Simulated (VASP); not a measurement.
# Mg3Se4 (Pm-3m) in VASP: a series of runs

Runs on Mg3Se4. Level: PBE. Tasks: relaxation of cell and atoms, single point.

Program: VASP 6.6.1. These are calculated values, not measurements. Logs are shortened: lines on timing, memory, paths and dates and some standing lists are left out, and cuts for length are marked.

### 1 The cell of the first run

Symmetry: Pm-3m, No. 221, cubic system. The conventional cell has a = 5.380 Å, b = 5.380 Å, c = 5.380 Å, α = 90.00°, β = 90.00°, γ = 90.00°. Within 3.5 Å of Mg (site symmetry 4/mmm) lie 6 Se at 2.69 Å. Se (site symmetry m-3m) has 6 Mg at 2.69 Å within 3.5 Å. Within 3.5 Å of Se (site symmetry 4/mmm) lie 4 Mg at 2.69 Å.

### 2 Relaxation of cell and atoms, PBE (atoms taken out)

INCAR

```
PREC     = Accurate       # precision mode
ENCUT    = 600            # plane-wave cutoff, eV
EDIFF    = 1E-7           # SCF threshold, eV
ISMEAR   = 0              # smearing method
SIGMA    = 0.2            # smearing width, eV
LREAL    = False          # projectors in reciprocal space
LASPH    = True           # aspherical terms in the spheres
NELM     = 120            # most SCF steps
ALGO     = Normal         # electronic algorithm
ISIF     = 3              # what is computed and relaxed
LWAVE    = False          # write WAVECAR
LCHARG   = False          # write CHGCAR
GGA      = PE             # functional
IBRION   = 2              # ionic algorithm
NSW      = 36             # ionic steps
EDIFFG   = -0.08          # ionic threshold
GGA_COMPAT= False        
NELMIN   = 4
```

KPOINTS

```
regular mesh
0
Gamma
  3 3 3
```

POSCAR

```
Mg3Se4
1.0
    5.3800000000      0.0000000000      0.0000000000
    0.0000000000      5.3800000000      0.0000000000
    0.0000000000      0.0000000000      5.3800000000
Mg Se
3 4
Direct
    0.0000000000      0.5000000000      0.5000000000
    0.5000000000      0.0000000000      0.5000000000
    0.5000000000      0.5000000000      0.0000000000
    0.5000000000      0.5000000000      0.5000000000
    0.5000000000      0.0000000000      0.0000000000
    0.0000000000      0.5000000000      0.0000000000
    0.0000000000      0.0000000000      0.5000000000
```

Potentials or basis: VASP PAW PBE potentials, release 64 (Mg, Se).

Command:

```console
$ cat potpaw_PBE.64/Mg/POTCAR potpaw_PBE.64/Se/POTCAR > POTCAR
$ mpirun -np 1 vasp_std > vasp.out
```

OUTCAR:

```text
PREC = Accurate
   ENCUT = 600
   EDIFF = 1E-7
   ISMEAR = 0
   LREAL = False
   LASPH = True
   NELM = 120
   ISIF = 3
   GGA = PE
   IBRION = 2
   NSW = 36
   EDIFFG = -0.08
   NELMIN = 4

 ion  position               nearest neighbor table
   1  0.000  0.500  0.500-   4 2.69   6 2.69   7 2.69   6 2.69   7 2.69   4 2.69
   2  0.500  0.000  0.500-   4 2.69   5 2.69   7 2.69   5 2.69   4 2.69   7 2.69
   3  0.500  0.500  0.000-   4 2.69   5 2.69   6 2.69   4 2.69   5 2.69   6 2.69
   4  0.500  0.500  0.500-   1 2.69   2 2.69   3 2.69   3 2.69   2 2.69   1 2.69
   5  0.500  0.000  0.000-   2 2.69   3 2.69   2 2.69   3 2.69
   6  0.000  0.500  0.000-   1 2.69   3 2.69   1 2.69   3 2.69
   7  0.000  0.000  0.500-   1 2.69   2 2.69   1 2.69   2 2.69

  LATTYP: Found a simple cubic cell.
 ALAT       =     5.3800000000

  Lattice vectors:

 A1 = (   5.3800000000,   0.0000000000,   0.0000000000)
 A2 = (   0.0000000000,   5.3800000000,   0.0000000000)
 A3 = (   0.0000000000,   0.0000000000,   5.3800000000)

Analysis of symmetry for initial positions (statically):
=====================================================================
 Subroutine PRICEL returns:
 Original cell was already a primitive cell.

 Routine SETGRP: Setting up the symmetry group for a
 simple cubic supercell.

 Subroutine GETGRP returns: Found 48 space group operations
 (whereof 48 operations were pure point group operations)
 out of a pool of 48 trial point group operations.

The static configuration has the point symmetry O_h .

Analysis of symmetry for dynamics (positions and initial velocities):
=====================================================================
 Subroutine PRICEL returns:
 Original cell was already a primitive cell.

 Routine SETGRP: Setting up the symmetry group for a
 simple cubic supercell.

 Subroutine GETGRP returns: Found 48 space group operations
 (whereof 48 operations were pure point group operations)
 out of a pool of 48 trial point group operations.

The dynamic configuration has the point symmetry O_h .

 Subroutine INISYM returns: Found 48 space group operations
 (whereof 48 operations are pure point group operations),
 and found     1 'primitive' translations

----------------------------------------------------------------------------------------

                                     Primitive cell

  volume of cell :     155.7209

  direct lattice vectors                    reciprocal lattice vectors
     5.380000000  0.000000000  0.000000000     0.185873606  0.000000000  0.000000000
     0.000000000  5.380000000  0.000000000     0.000000000  0.185873606  0.000000000
     0.000000000  0.000000000  5.380000000     0.000000000  0.000000000  0.185873606

  length of vectors
     5.380000000  5.380000000  5.380000000     0.185873606  0.185873606  0.185873606

  position of ions in fractional coordinates (direct lattice)
     0.000000000  0.500000000  0.500000000
     0.500000000  0.000000000  0.500000000
     0.500000000  0.500000000  0.000000000
     0.500000000  0.500000000  0.500000000
     0.500000000  0.000000000  0.000000000
     0.000000000  0.500000000  0.000000000
     0.000000000  0.000000000  0.500000000

  ion indices of the primitive-cell ions
   primitive index   ion index
                 1           1
                 2           2
                 3           3
                 4           4
                 5           5
                 6           6
                 7           7

[... 61 lines left out ...]
   NELECT =      30.0000    total number of electrons
   NUPDOWN=      -1.0000    fix difference up-down
   EMIN   =  10.00;   EMAX   =-10.00  energy-range for DOS
   EFERMI =   0.00;   METHOD = LEGACY
   ISMEAR =     0;   SIGMA  =   0.20  broadening in eV -4-tet -1-fermi 0-gaus
   EFERMI_NEDOS =   21; number of points for ismear=-14 and -15
   IALGO  =     38    algorithm
   IMIX   =      4    mixing-type and parameters
     AMIX     =   0.40;   BMIX     =  1.00
     AMIX_MAG =   1.60;   BMIX_MAG =  1.00
  volume/ion in A,a.u.               =      22.25       150.12
  Fermi-wavevector in a.u.,A,eV,Ry     =   0.945510  1.786756 12.163471  0.893990
  Thomas-Fermi vector in A             =   2.073419
   LORBIT       =      0    0 simple, 1 ext, 2 COOP (PROOUT), +10 PAW based schemes
   GGA     = PE    functional components
   LHFCALC =     F    Hartree Fock is set to
   AEXX    =    0.0000 exact exchange contribution
   IVDW    =     0    specifies the selected vdW correction
   LEPSILON=     F    determine dielectric tensor
   LRPA    =     F    only Hartree local field effects (RPA)
 conjugate gradient relaxation of ions
 non-spin polarized calculation
 Gauss-broadening in eV      SIGMA  =   0.20
  energy-cutoff  :      600.00
  volume of cell :      155.72
 maximum number of plane-waves:      5205
 NGX is ok and might be reduce to    48

--------------------------------------- Ionic step        1  -------------------------------------------

 number of electron      29.9999994 magnetization

 Free energy of the ion-electron system (eV)
  ---------------------------------------------------
  ext. energy  EPLUGINS =         0.00000000
  ---------------------------------------------------
  free energy    TOTEN  =       -24.33329986 eV

  energy without entropy =      -24.23203527  energy(sigma->0) =      -24.28266756

------------------------ aborting loop because EDIFF is reached ----------------------------------------

  FORCE on cell =-STRESS in cart. coord.  units (eV):
  Direction    XX          YY          ZZ          XY          YZ          ZX
  --------------------------------------------------------------------------------------
  -------------------------------------------------------------------------------------
  Total        1.1875064      1.1875064      1.1875064      0.0000000     -0.0000000      0.0000000
  in kB       12.2179888     12.2179888     12.2179888      0.0000000     -0.0000000      0.0000000
  external PRESSURE =      12.2179888 kB  Pullay stress =       0.0000000 kB

 VOLUME and BASIS-vectors are now :
 -----------------------------------------------------------------------------
  energy-cutoff  :      600.00
  volume of cell :      155.72
      direct lattice vectors                 reciprocal lattice vectors
     5.380000000  0.000000000  0.000000000     0.185873606  0.000000000  0.000000000
     0.000000000  5.380000000  0.000000000     0.000000000  0.185873606  0.000000000
     0.000000000  0.000000000  5.380000000     0.000000000  0.000000000  0.185873606

 POSITION                                       TOTAL-FORCE (eV/Angst)
 -----------------------------------------------------------------------------------
      0.00000      2.69000      2.69000         0.000000      0.000000      0.000000
      2.69000      0.00000      2.69000         0.000000      0.000000      0.000000
      2.69000      2.69000      0.00000         0.000000      0.000000      0.000000
      2.69000      2.69000      2.69000         0.000000      0.000000      0.000000
      2.69000      0.00000      0.00000         0.000000      0.000000      0.000000
      0.00000      2.69000      0.00000         0.000000      0.000000      0.000000
      0.00000      0.00000      2.69000         0.000000      0.000000      0.000000
 -----------------------------------------------------------------------------------
    total drift:                                0.000000     -0.000000      0.000000

  FREE ENERGIE OF THE ION-ELECTRON SYSTEM (eV)
  ---------------------------------------------------
  free  energy   TOTEN  =       -24.3332998555 eV

  energy  without entropy=      -24.2320352663  energy(sigma->0) =      -24.28266756

--------------------------------------- Ionic step        2  -------------------------------------------

 number of electron      29.9999996 magnetization

 Free energy of the ion-electron system (eV)
  ---------------------------------------------------
  ext. energy  EPLUGINS =         0.00000000
  ---------------------------------------------------
  free energy    TOTEN  =       -24.34639002 eV

  energy without entropy =      -24.24225018  energy(sigma->0) =      -24.29432010

 E-fermi :   2.4143     XC(G=0):  -9.0913

 val. band max:        2.2545260750   @ k =   0.3333   0.0000   0.0000
 cond. band min:       2.4976869967   @ k =   0.3333   0.3333   0.3333
 fundamental gap:      0.2431609218
 Fermi energy:         2.4143382044

 k-point     1 :       0.0000    0.0000    0.0000
  band No.  band energies     occupation
      1     -10.5168      2.00000
      2      -9.1642      2.00000
      3      -9.1212      2.00000
      4      -9.1212      2.00000
      5      -1.6293      2.00000
      6      -1.6293      2.00000
[... 65 lines left out ...]
      6      -2.1760      2.00000
[... 11 lines left out ...]
     18       6.8659      0.00000
     19       6.8659      0.00000

------------------------ aborting loop because EDIFF is reached ----------------------------------------

  FORCE on cell =-STRESS in cart. coord.  units (eV):
  Direction    XX          YY          ZZ          XY          YZ          ZX
  --------------------------------------------------------------------------------------
  -------------------------------------------------------------------------------------
  Total       -0.1023936     -0.1023936     -0.1023936     -0.0000000     -0.0000000      0.0000000
  in kB       -1.0280567     -1.0280567     -1.0280567     -0.0000000     -0.0000000      0.0000000
  external PRESSURE =      -1.0280567 kB  Pullay stress =       0.0000000 kB

 VOLUME and BASIS-vectors are now :
 -----------------------------------------------------------------------------
  energy-cutoff  :      600.00
  volume of cell :      159.58
      direct lattice vectors                 reciprocal lattice vectors
     5.424030275  0.000000000  0.000000000     0.184364753 -0.000000000  0.000000000
     0.000000000  5.424030275 -0.000000000    -0.000000000  0.184364753  0.000000000
    -0.000000000 -0.000000000  5.424030275    -0.000000000  0.000000000  0.184364753

 POSITION                                       TOTAL-FORCE (eV/Angst)
 -----------------------------------------------------------------------------------
     -0.00000      2.71202      2.71202         0.000000      0.000000      0.000000
      2.71202     -0.00000      2.71202         0.000000      0.000000      0.000000
      2.71202      2.71202     -0.00000        -0.000000      0.000000      0.000000
      2.71202      2.71202      2.71202         0.000000     -0.000000      0.000000
      2.71202      0.00000      0.00000         0.000000      0.000000      0.000000
      0.00000      2.71202     -0.00000        -0.000000      0.000000      0.000000
     -0.00000     -0.00000      2.71202         0.000000     -0.000000      0.000000
 -----------------------------------------------------------------------------------
    total drift:                                0.000000     -0.000000      0.000000

  FREE ENERGIE OF THE ION-ELECTRON SYSTEM (eV)
  ---------------------------------------------------
  free  energy   TOTEN  =       -24.3463900220 eV

  energy  without entropy=      -24.2422501808  energy(sigma->0) =      -24.29432010

 reached required accuracy - stopping structural energy minimisation
```

It took 49 s on 1 thread of Intel Xeon (Emerald Rapids), shared host; peak memory 0.32 GiB.

What came out:

```
Free energy                           : -24.3464 eV
Relaxed volume                        : 22.80 Å³/atom
Relaxed cell                          : a = 5.424 Å, b = 5.424 Å, c = 5.424 Å, α = 90.00°, β = 90.00°, γ = 90.00°
Space group after relaxing (to 0.1 Å) : Pm-3m (No. 221)
Energy gained by relaxing             : 1.9 meV/atom
Ionic steps                           : 2
Pressure after relaxing               : -0.1 GPa
Band gap on the k mesh                : zero (bands 15 and 16 overlap by 0.45 eV)
```

Step by step:
| step | energy change (eV) | largest force (eV/Å) | pressure (GPa) | volume (Å³) |
| --- | --- | --- | --- | --- |
| 1 | 0.0000 | 0.0000 | 1.22 | 155.72 |
| 2 | -0.0131 | 0.0000 | -0.10 | 159.58 |

Final structure:
```
Mg Se
1.0
     5.42403    0.00000    0.00000
     0.00000    5.42403    0.00000
     0.00000    0.00000    5.42403
Mg Se
3 4
Direct
  0.00000 0.50000 0.50000
  0.50000 0.00000 0.50000
  0.50000 0.50000 0.00000
  0.50000 0.50000 0.50000
  0.50000 0.00000 0.00000
  0.00000 0.50000 0.00000
  0.00000 0.00000 0.50000
```

Caveat: the k points lie up to 0.39 Å⁻¹ apart in the final cell; the cell differs from its parent crystal (atoms taken out); semilocal functionals underestimate gaps, and a narrow one can read as zero.

### 3 Single point, PBE (atoms taken out)

INCAR

```
PREC = Accurate ; ENCUT = 600
EDIFF = 1E-6 ; ISMEAR = 0
SIGMA = 0.2 ; LREAL = False
LASPH = True ; NELM = 120
ALGO = Normal ; ISIF = 2
LWAVE = False ; LCHARG = False
GGA = PE ; NBANDS = 24
GGA_COMPAT = False
```

KPOINTS

```
Automatic mesh
0
Gamma
  3 3 3
```

Changes to POSCAR since step 2:

```diff
@@ -2,5 +2,5 @@
 1.0
-    5.3800000000      0.0000000000      0.0000000000
-    0.0000000000      5.3800000000      0.0000000000
-    0.0000000000      0.0000000000      5.3800000000
+    5.4338520149      0.0000000000      0.0000000000
+    0.0000000000      5.4338520149      0.0000000000
+    0.0000000000      0.0000000000      5.4338520149
 Mg Se
```

Potentials or basis: VASP PAW PBE potentials, release 64 (Mg, Se).

Command:

```console
$ cat potpaw_PBE.64/Mg/POTCAR potpaw_PBE.64/Se/POTCAR > POTCAR
$ mpirun -np 1 vasp_std > vasp.out
```

OUTCAR:

```text
PREC = Accurate
   ENCUT = 600
   EDIFF = 1E-6
   ISMEAR = 0
   LREAL = False
   LASPH = True
   NELM = 120
   ISIF = 2
   GGA = PE

 ion  position               nearest neighbor table
   1  0.000  0.500  0.500-   4 2.72   6 2.72   7 2.72   6 2.72   7 2.72   4 2.72
   2  0.500  0.000  0.500-   4 2.72   5 2.72   7 2.72   5 2.72   4 2.72   7 2.72
   3  0.500  0.500  0.000-   4 2.72   5 2.72   6 2.72   4 2.72   5 2.72   6 2.72
   4  0.500  0.500  0.500-   1 2.72   2 2.72   3 2.72   3 2.72   2 2.72   1 2.72
   5  0.500  0.000  0.000-   2 2.72   3 2.72   2 2.72   3 2.72
   6  0.000  0.500  0.000-   1 2.72   3 2.72   1 2.72   3 2.72
[... 296 lines left out ...]
  Total       -0.3787084     -0.3787084     -0.3787084     -0.0000000      0.0000000     -0.0000000
  in kB       -3.7817437     -3.7817437     -3.7817437     -0.0000000      0.0000000     -0.0000000
  external PRESSURE =      -3.7817437 kB  Pullay stress =       0.0000000 kB

 VOLUME and BASIS-vectors are now :
 -----------------------------------------------------------------------------
  energy-cutoff  :      600.00
  volume of cell :      160.44
      direct lattice vectors                 reciprocal lattice vectors
     5.433852015  0.000000000  0.000000000     0.184031512  0.000000000  0.000000000
     0.000000000  5.433852015  0.000000000     0.000000000  0.184031512  0.000000000
     0.000000000  0.000000000  5.433852015     0.000000000  0.000000000  0.184031512

 POSITION                                       TOTAL-FORCE (eV/Angst)
 -----------------------------------------------------------------------------------
      0.00000      2.71693      2.71693         0.000000      0.000000      0.000000
      2.71693      0.00000      2.71693         0.000000      0.000000      0.000000
      2.71693      2.71693      0.00000         0.000000      0.000000      0.000000
      2.71693      2.71693      2.71693         0.000000      0.000000      0.000000
      2.71693      0.00000      0.00000         0.000000      0.000000      0.000000
      0.00000      2.71693      0.00000         0.000000      0.000000      0.000000
      0.00000      0.00000      2.71693         0.000000      0.000000      0.000000
 -----------------------------------------------------------------------------------
    total drift:                                0.000000     -0.000000      0.000000

  FREE ENERGIE OF THE ION-ELECTRON SYSTEM (eV)
  ---------------------------------------------------
  free  energy   TOTEN  =       -24.3451987868 eV

  energy  without entropy=      -24.2404146685  energy(sigma->0) =      -24.29280673
```

It took 28 s on 1 thread of Intel Xeon 8481C, shared host; peak memory 0.3 GiB.

Results:

| Quantity | Value |
| --- | --- |
| Free energy | -24.3452 eV |
| Pressure | -0.4 GPa |
| Band gap on the k mesh | zero (bands 15 and 16 overlap by 0.45 eV) |

Levels at points of the mesh, in eV from the Fermi level:
| k point | band 11 | band 12 | band 13 | band 14 | band 15 | band 16 | band 17 | band 18 |
| --- | --- | --- | --- | --- | --- | --- | --- | --- |
| (0.00, 0.00, 0.00) | -1.25 | -1.25 | -1.25 | 0.29 | 0.29 | 0.29 | 1.81 | 1.81 |

Caveat: the k points lie up to 0.39 Å⁻¹ apart; the cell differs from its parent crystal (atoms taken out); semilocal functionals underestimate gaps, and a narrow one can read as zero.

The gap in the log of VASP goes by the Fermi energy; the results here count the filled bands.